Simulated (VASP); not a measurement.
## Pd: single point with PBE

The system is Pd.

```xyz
1
Lattice="2.7891 0.0000 0.0000 1.3945 2.4154 0.0000 1.3945 0.8051 2.2773" Properties=species:S:1:pos:R:3 pbc="T T T"
Pd    0.0000    0.0000    0.0000
```

```json
{"Program": "VASP 6.6.1", "Task": "single point", "Functional": "PBE", "Potentials or basis": "VASP PAW PBE potentials, release 64 (Pd)", "Cutoff": "500 eV", "k mesh": "11 × 11 × 11", "Occupations": "methfessel-paxton, width 0.1 eV", "Spin": "no spin polarisation"}
```

| Item | Value |
| --- | --- |
| Pressure | -0.2 GPa |
| Band gap on the k mesh | zero (band 5 reaches 9.36 eV, above the bottom of band 6 at 7.95 eV) |

Levels at points of the mesh, in eV from the Fermi level:
```tsv
k point	band 1	band 2	band 3	band 4	band 5	band 6	band 7	band 8	band 9	band 10
(0.00, 0.00, 0.00)	-6.86	-2.67	-2.67	-2.67	-1.17	-1.17	17.14	21.70	21.70	21.70
```

Wall time 13 s on 1 thread of Intel Xeon 8259CL (shared host), peak memory 0.13 GiB.
